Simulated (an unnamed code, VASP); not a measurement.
**NaTa3O2 in VASP and in the unnamed code**

```xyz
6
Lattice="3.0578 -3.0577 0.0000 3.0578 3.0577 0.0000 0.0000 0.0000 4.4828" Properties=species:S:1:pos:R:3 pbc="T T T"
Na    3.0578    0.0000    2.2414
Ta    1.5289    1.5289    0.0000
Ta    1.5289   -1.5289    0.0000
Ta    0.0000    0.0000    2.2414
O     0.0000    0.0000    0.0000
O     3.0578    0.0000    0.0000
```

Alike in both runs: functional PBE; k mesh 4 × 4 × 3; occupations gaussian, width 0.2 eV; no spin polarisation.

The unnamed code relaxed the structure, and its values are those at the end. VASP's run is a single point on that final structure, the one shown.

|  | VASP | unnamed code |
| --- | --- | --- |
| version | VASP 6.6.1 | unnamed code |
| potentials or method | VASP PAW PBE potentials, release 64 (Na_pv, Ta_pv, O) | scalar-relativistic, plane waves, PAW |
| plane-wave cutoff (eV) | 600 | 420 |
| valence electrons in the cell | 52 | 60 |

|  | VASP | unnamed code | unnamed code less VASP |
| --- | --- | --- | --- |
| gap on the k mesh at the Fermi level (eV) | none | none | - |
| pressure (GPa) | 0.4 | 0.1 | -0.24 |

A gap of «none» marks a metal or a gap that the smearing closes. VASP's potentials hold 52 valence electrons a cell and the unnamed code's 60, so a difference there can come from the potentials and not from the codes.

The k mesh is coarse, so the values compare programs but aren't converged. Spin-orbit coupling is off throughout.

How long it took:

- unnamed code: 52 s of wall time on 1 thread of an Intel Xeon at 2.5 GHz (Skylake/Cascade Lake), started by `dft run input.yaml --threads 1 --pin off --max-ram 2560MiB --backend cpu --events-out ev --progress --plain --runs-dir out`.

Each run was timed once on a shared host, so it is rough. The unnamed code's time covers its whole relaxation, of 10 steps. The unnamed code was a development build. These times show the scale of the cost.
